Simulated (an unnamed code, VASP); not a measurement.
**One calculation of Mg, two programs**

```
Mg
1.0
     3.06543    0.00000    0.00000
    -1.53271    2.65474    0.00000
     0.00000    0.00000   10.14710
Mg
2
Direct
  0.33333 0.66667 0.85705
  0.66667 0.33333 0.14295
```

Alike in both runs: functional PBE; k mesh 6 × 6 × 2; occupations gaussian, width 0.1 eV; no spin polarisation.

The unnamed code relaxed the structure, and its values are those at the end. VASP's run is a single point on that final structure, the one shown.

|  | VASP | unnamed code |
| --- | --- | --- |
| version | VASP 6.6.1 | unnamed code |
| potentials or method | VASP PAW PBE potentials, release 64 (Mg) | scalar-relativistic, plane waves, PAW |
| plane-wave cutoff (eV) | 600 | 420 |
| valence electrons in the cell | 4 | 20 |

|  | VASP | unnamed code | unnamed code less VASP |
| --- | --- | --- | --- |
| gap on the k mesh at the Fermi level (eV) | none | none | - |
| rms of the force components (eV/Å) | 0.006 | 0.003 | -0.0029 |

A gap of «none» marks a metal or a gap that the smearing closes. With one functional, cell and mesh, what is left measures potentials, basis and numerics. VASP's potentials hold 4 valence electrons a cell and the unnamed code's 20, so a difference there can come from the potentials and not from the codes.

The k mesh is coarse, so the values compare programs but aren't converged.

How long it took:

- unnamed code: 1.9 s of wall time on 2 threads of an Arm Neoverse V1, started by `dft run input.yaml --threads 2 --pin off --max-ram 5120MiB --backend cpu --events-out ev --progress --plain --runs-dir out`.

Each time is that of a single run on a host shared with other jobs, which can slow it. The unnamed code's time covers its whole relaxation, of 3 steps. The unnamed code was a development build. These times show the scale of the cost.
